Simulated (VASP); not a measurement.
# Bi (Im-3m) in VASP: further runs

The runs below take Bi through single point, relaxation of cell and atoms, with PBEsol.

All numbers are computed with VASP 6.6.1; they aren't measurements. Logs are shortened: lines on timing, memory, paths and dates and some standing lists are left out, and cuts for length are marked.

## (1) The cell of the first run

It takes space group Im-3m (No. 229, cubic). The conventional cell has a = 3.655 Å, b = 3.655 Å, c = 3.655 Å, α = 90.00°, β = 90.00°, γ = 90.00°. Within 4.2 Å of Bi (site symmetry m-3m) lie 14 Bi at 3.17 to 3.66 Å.

This isn't the form of Bi at room conditions, which is rhombohedral.

## (2) Single point, PBEsol

The input, INCAR:

```
SYSTEM = Bi
  PREC = Accurate
  ENCUT = 500
  EDIFF = 1E-6
  ISMEAR = 1
  SIGMA = 0.2
  LREAL = .False.
  LASPH = .True.
  NELM = 120
  ALGO = Normal
  ISIF = 2
  LWAVE = .False.
  LCHARG = .False.
  GGA = PS
  NBANDS = 14
  GGA_COMPAT = .False.
```

The input, KPOINTS:

```
regular mesh
0
Gamma
  16 16 16
  0 0 0
```

The input, POSCAR:

```
Bi
1.0
   -1.8275809718      1.8275809718      1.8275809718
    1.8275809718     -1.8275809718      1.8275809718
    1.8275809718      1.8275809718     -1.8275809718
Bi
1
Direct
    0.0000000000      0.0000000000      0.0000000000
```

Potentials or basis: VASP PAW PBE potentials, release 64 (Bi_d).

Command:

```console
$ cat potpaw_PBE.64/Bi_d/POTCAR > POTCAR
$ mpirun -np 1 vasp_std > vasp.out
```

OUTCAR:

```text
SYSTEM = Bi
   PREC = Accurate
   ENCUT = 500
   EDIFF = 1E-6
   ISMEAR = 1
   LREAL = .False.
   LASPH = .True.
   NELM = 120
   ISIF = 2
   GGA = PS

 ion  position               nearest neighbor table
   1  0.000  0.000  0.000-

  LATTYP: Found a body centered cubic cell.
 ALAT       =     3.6551619436

  Lattice vectors:

 A1 = (  -1.8275809718,   1.8275809718,   1.8275809718)
 A2 = (   1.8275809718,  -1.8275809718,   1.8275809718)
 A3 = (   1.8275809718,   1.8275809718,  -1.8275809718)

Analysis of symmetry for initial positions (statically):
=====================================================================
 Subroutine PRICEL returns:
 Original cell was already a primitive cell.

 Routine SETGRP: Setting up the symmetry group for a
 body centered cubic supercell.

 Subroutine GETGRP returns: Found 48 space group operations
 (whereof 48 operations were pure point group operations)
 out of a pool of 48 trial point group operations.

The static configuration has the point symmetry O_h .

Analysis of symmetry for dynamics (positions and initial velocities):
=====================================================================
 Subroutine PRICEL returns:
 Original cell was already a primitive cell.

 Routine SETGRP: Setting up the symmetry group for a
 body centered cubic supercell.

 Subroutine GETGRP returns: Found 48 space group operations
 (whereof 48 operations were pure point group operations)
 out of a pool of 48 trial point group operations.

The dynamic configuration has the point symmetry O_h .

 Subroutine INISYM returns: Found 48 space group operations
 (whereof 48 operations are pure point group operations),
 and found     1 'primitive' translations

----------------------------------------------------------------------------------------

                                     Primitive cell

  volume of cell :      24.4169

  direct lattice vectors                    reciprocal lattice vectors
    -1.827580972  1.827580972  1.827580972     0.000000000  0.273585689  0.273585689
     1.827580972 -1.827580972  1.827580972     0.273585689  0.000000000  0.273585689
     1.827580972  1.827580972 -1.827580972     0.273585689  0.273585689  0.000000000

  length of vectors
     3.165463098  3.165463098  3.165463098     0.386908592  0.386908592  0.386908592

  position of ions in fractional coordinates (direct lattice)
     0.000000000  0.000000000  0.000000000

  ion indices of the primitive-cell ions
   primitive index   ion index
                 1           1

----------------------------------------------------------------------------------------

 KPOINTS: regular mesh

Automatic generation of k-mesh.
 Grid dimensions read from file:
 generate k-points for:   16   16   16

 Generating k-lattice:

  Cartesian coordinates                     Fractional coordinates (reciprocal lattice)
     0.000000000  0.017099106  0.017099106     0.062500000  0.000000000  0.000000000
     0.017099106  0.000000000  0.017099106     0.000000000  0.062500000  0.000000000
     0.017099106  0.017099106  0.000000000     0.000000000  0.000000000  0.062500000

  Length of vectors
     0.024181787  0.024181787  0.024181787

  Shift w.r.t. Gamma in fractional coordinates (k-lattice)
     0.000000000  0.000000000  0.000000000

 Subroutine IBZKPT returns following result:
 ===========================================

 Found    145 irreducible k-points:

 Following reciprocal coordinates:
            Coordinates               Weight
  0.000000  0.000000  0.000000      1.000000
  0.062500  0.000000  0.000000     12.000000
  0.125000  0.000000  0.000000     12.000000
  0.187500  0.000000  0.000000     12.000000
  0.250000  0.000000  0.000000     12.000000
  0.312500  0.000000  0.000000     12.000000
[... 16 lines left out ...]
  0.187500  0.187500  0.000000     24.000000
  0.250000  0.187500  0.000000     48.000000
 [... further k-points ...]
   k-points           NKPTS =    145   k-points in BZ     NKDIM =    145   number of bands    NBANDS=     14
   number of dos      NEDOS =    301   number of ions     NIONS =      1
   total plane-waves  NPLWV =  13824
   dimension x,y,z NGX =    24 NGY =   24 NGZ =   24
   dimension x,y,z NGXF=    48 NGYF=   48 NGZF=   48
   ions per type =               1
   NGX,Y,Z   is equivalent  to a cutoff of  12.60, 12.60, 12.60 a.u.
   NGXF,Y,Z  is equivalent  to a cutoff of  25.21, 25.21, 25.21 a.u.
 SYSTEM =  Bi
   PREC   = accura    normal or accurate (medium, high low for compatibility)
   ISTART =      0    job   : 0-new  1-cont  2-samecut
   ICHARG =      2    charge: 1-file 2-atom 10-const
   ISPIN  =      1    spin polarized calculation?
   LNONCOLLINEAR =      F non collinear calculations
   LSORBIT =      F    spin-orbit coupling
   LASPH  =      T    aspherical Exc in radial PAW
   ENCUT  =  500.0 eV  36.75 Ry    6.06 a.u.   5.77  5.77  5.77*2*pi/ulx,y,z
   NELM   =    120;   NELMIN=  2; NELMDL= -5     # of ELM steps
   EDIFF  = 0.1E-05   stopping-criterion for ELM
   LREAL  =      F    real-space projection
   EDIFFG = 0.1E-04   stopping-criterion for IOM
   NSW    =      0    number of steps for IOM
   IBRION =     -1    ionic relax: 0-MD 1-quasi-New 2-CG
   NFREE  =      0    steps in history (QN), initial steepest desc. (CG)
   ISIF   =      2    stress and relaxation
   ISYM   =      2    0-nonsym 1-usesym 2-fastsym
   POTIM  = 0.5000    time-step for ionic-motion
   TEBEG  =    0.0;   TEEND  =   0.0 temperature during run
   PSTRESS=    0.0 pullay stress
   NELECT =      15.0000    total number of electrons
   NUPDOWN=      -1.0000    fix difference up-down
   EMIN   =  10.00;   EMAX   =-10.00  energy-range for DOS
   EFERMI =   0.00;   METHOD = LEGACY
   ISMEAR =     1;   SIGMA  =   0.20  broadening in eV -4-tet -1-fermi 0-gaus
   EFERMI_NEDOS =   21; number of points for ismear=-14 and -15
   IALGO  =     38    algorithm
   IMIX   =      4    mixing-type and parameters
     AMIX     =   0.40;   BMIX     =  1.00
     AMIX_MAG =   1.60;   BMIX_MAG =  1.00
  volume/ion in A,a.u.               =      24.42       164.77
  Fermi-wavevector in a.u.,A,eV,Ry     =   1.391688  2.629909 26.351712  1.936796
  Thomas-Fermi vector in A             =   2.515503
   LORBIT       =      0    0 simple, 1 ext, 2 COOP (PROOUT), +10 PAW based schemes
   GGA     = PS    functional components
   LHFCALC =     F    Hartree Fock is set to
   AEXX    =    0.0000 exact exchange contribution
   IVDW    =     0    specifies the selected vdW correction
   LEPSILON=     F    determine dielectric tensor
   LRPA    =     F    only Hartree local field effects (RPA)
 non-spin polarized calculation
 Methfessel and Paxton  Order N= 1 SIGMA  =   0.20
  energy-cutoff  :      500.00
  volume of cell :       24.42
 maximum number of plane-waves:       637
   NGX = 11   NGY = 11   NGZ = 11

 number of electron      15.0000007 magnetization

 Free energy of the ion-electron system (eV)
  ---------------------------------------------------
  ext. energy  EPLUGINS =         0.00000000
  ---------------------------------------------------
  free energy    TOTEN  =        -3.93105693 eV

  energy without entropy =       -3.93061906  energy(sigma->0) =       -3.93091097

 E-fermi :  11.0749     XC(G=0): -11.6493

 val. band max:       11.0666569480   @ k =   0.3125   0.1875   0.1250
 cond. band min:      11.0805792114   @ k =   0.3125   0.1250   0.0625
 fundamental gap:      0.0139222635
 Fermi energy:        11.0748642989

 k-point     1 :       0.0000    0.0000    0.0000
  band No.  band energies     occupation
      1     -12.1095      2.00000
      2     -12.1095      2.00000
      3     -12.1095      2.00000
      4     -11.8291      2.00000
      5     -11.8291      2.00000
      6      -4.3822      2.00000
      7      18.2592      0.00000
      8      18.2592      0.00000
      9      18.2592      0.00000
     10      21.5545      0.00000
     11      21.5545      0.00000
     12      21.5545      0.00000
     13      23.8924      0.00000
     14      24.6062      0.00000

 k-point     2 :       0.0625    0.0000    0.0000
  band No.  band energies     occupation
      1     -12.1131      2.00000
      2     -12.1044      2.00000
      3     -12.0928      2.00000
      4     -11.8333      2.00000
      5     -11.8295      2.00000
      6      -4.2881      2.00000
      7      17.2584      0.00000
      8      17.9115      0.00000
      9      18.1194      0.00000
     10      21.0229      0.00000
     11      21.3670      0.00000
     12      21.4813      0.00000
     13      24.3343      0.00000
     14      24.9361      0.00000

 k-point     3 :       0.1250    0.0000    0.0000
  band No.  band energies     occupation
      1     -12.1236      2.00000
      2     -12.0914      2.00000
      3     -12.0450      2.00000
      4     -11.8444      2.00000
      5     -11.8308      2.00000
      6      -4.0055      2.00000
      7      15.1754      0.00000
      8      17.0846      0.00000
      9      17.7099      0.00000
     10      20.2493      0.00000
     11      20.9609      0.00000
     12      21.4909      0.00000
     13      24.6276      0.00000
     14      25.7662      0.00000
[... 324 lines left out ...]
 k-point    23 :       0.1875    0.1875    0.0000
  band No.  band energies     occupation
      1     -12.1424      2.00000
      2     -12.0561      2.00000
      3     -11.8785      2.00000
      4     -11.8519      2.00000
      5     -11.8031      2.00000
      6      -1.8830      2.00000
      7       9.1127      2.00000
      8      11.9124     -0.00000
      9      15.1532      0.00000
     10      20.5451      0.00000
     11      20.8999      0.00000
     12      23.8340      0.00000
     13      25.6167      0.00000
     14      27.0956      0.00000

 k-point    24 :       0.2500    0.1875    0.0000
  band No.  band energies     occupation
      1     -12.1493      2.00000
      2     -12.0405      2.00000
      3     -11.8732      2.00000
      4     -11.8570      2.00000
      5     -11.7610      2.00000
      6      -1.0303      2.00000
      7       7.6767      2.00000
      8      10.8185      2.06998
      9      14.6839     -0.00000
     10      20.3428      0.00000
     11      21.5030      0.00000
     12      24.1570      0.00000
     13      26.5507      0.00000
     14      26.8426      0.00000

 [... further k-points ...]
[... 5 lines left out ...]
  --------------------------------------------------------------------------------------
  -------------------------------------------------------------------------------------
  Total        3.0707639      3.0707639      3.0707639      0.0000000      0.0000000      0.0000000
  in kB      201.4963273    201.4963273    201.4963273      0.0000000      0.0000000      0.0000000
  external PRESSURE =     201.4963273 kB  Pullay stress =       0.0000000 kB

 VOLUME and BASIS-vectors are now :
 -----------------------------------------------------------------------------
  energy-cutoff  :      500.00
  volume of cell :       24.42
      direct lattice vectors                 reciprocal lattice vectors
    -1.827580972  1.827580972  1.827580972     0.000000000  0.273585689  0.273585689
     1.827580972 -1.827580972  1.827580972     0.273585689  0.000000000  0.273585689
     1.827580972  1.827580972 -1.827580972     0.273585689  0.273585689  0.000000000

 POSITION                                       TOTAL-FORCE (eV/Angst)
 -----------------------------------------------------------------------------------
      0.00000      0.00000      0.00000        -0.000000      0.000000      0.000000
 -----------------------------------------------------------------------------------
    total drift:                                0.000000      0.000000      0.000000

  FREE ENERGIE OF THE ION-ELECTRON SYSTEM (eV)
  ---------------------------------------------------
  free  energy   TOTEN  =        -3.9310569268 eV

  energy  without entropy=       -3.9306190605  energy(sigma->0) =       -3.93091097
```

It used 20 s of CPU time on 1 thread of Intel Xeon 8481C (shared host).

What came out:

```yaml
Free_energy: -3.9311 eV
Pressure: 20.1 GPa
Band_gap_on_the_k_mesh: zero (an odd number of electrons rules out a gap without spin polarisation)
```

Caveat: the cell stands under pressure; the PAW data sets were made with another functional, which shifts forces and pressure a little; spin-orbit coupling is left out, which moves the levels of the heavy elements.

## (3) Relaxation of cell and atoms, PBEsol, target pressure 20.2 GPa, at which the enthalpy is minimised

The input, INCAR:

```
  PREC = Accurate
  ENCUT = 500
  EDIFF = 1E-7
  ISMEAR = 1
  SIGMA = 0.2
  LREAL = F
  LASPH = T
  NELM = 120
  ALGO = Normal
  ISIF = 3
  LWAVE = F
  LCHARG = F
  GGA = PS
  IBRION = 2
  NSW = 100
  EDIFFG = -0.002
  PSTRESS = 202.0
  GGA_COMPAT = F
  NELMIN = 4
```

The input, KPOINTS:

```
Automatic mesh
0
Gamma
  16 16 16
```

POSCAR is that of step 2.

Potentials or basis: VASP PAW PBE potentials, release 64 (Bi_d).

Command:

```console
$ cat potpaw_PBE.64/Bi_d/POTCAR > POTCAR
$ mpirun -np 1 vasp_std > vasp.out
```

It took 34 s on 1 thread of Intel Xeon (Emerald Rapids), shared host; peak memory 0.17 GiB.

It converged, with:

* Free energy: -3.9301 eV
* Relaxed volume: 24.41 Å³/atom
* Relaxed cell: a = 3.165 Å, b = 3.165 Å, c = 3.165 Å, α = 109.47°, β = 109.47°, γ = 109.47°
* Space group after relaxing (to 0.1 Å): Im-3m (No. 229)
* Energy change on relaxing (the run minimises the enthalpy): +0.9 meV/atom
* Ionic steps: 3
* Pressure after relaxing: 20.2 GPa
* Band gap on the k mesh: zero (an odd number of electrons rules out a gap without spin polarisation)

The path:
```
step  energy change (eV)  largest force (eV/Å)  pressure (GPa)  volume (Å³)
   1              0.0000                0.0000           20.16        24.42
   2              0.0030                0.0000           20.30        24.39
   3              0.0009                0.0000           20.20        24.41
```

Final structure:
```cif
data_structure
_symmetry_space_group_name_H-M 'P 1'
_symmetry_Int_Tables_number 1
_cell_length_a 3.1652
_cell_length_b 3.1652
_cell_length_c 3.1652
_cell_angle_alpha 109.471
_cell_angle_beta 109.471
_cell_angle_gamma 109.471
_cell_volume 24.41
loop_
_atom_site_label
_atom_site_type_symbol
_atom_site_fract_x
_atom_site_fract_y
_atom_site_fract_z
_atom_site_occupancy
Bi1 Bi 0.00000 0.00000 0.00000 1
```

Levels at points of the mesh, in eV from the Fermi level:
| k point | band 4 | band 5 | band 6 | band 7 | band 8 | band 9 | band 10 | band 11 |
| --- | --- | --- | --- | --- | --- | --- | --- | --- |
| (0.00, 0.00, 0.00) | -22.90 | -22.90 | -15.46 | 7.19 | 7.19 | 7.19 | 10.48 | 10.48 |
| (0.50, 0.00, 0.00) | -22.91 | -22.73 | -10.81 | -6.61 | 2.14 | 4.10 | 7.07 | 8.38 |
| (0.50, 0.50, 0.50) | -22.77 | -22.77 | -7.39 | -2.36 | -2.36 | -2.36 | 3.39 | 3.39 |

Caveat: the cell is relaxed towards a set pressure, so the run minimises the enthalpy, not the energy; the PAW data sets were made with another functional, which shifts forces and pressure a little; spin-orbit coupling is left out, which moves the levels of the heavy elements.

(Continued in part 2 of 2.)
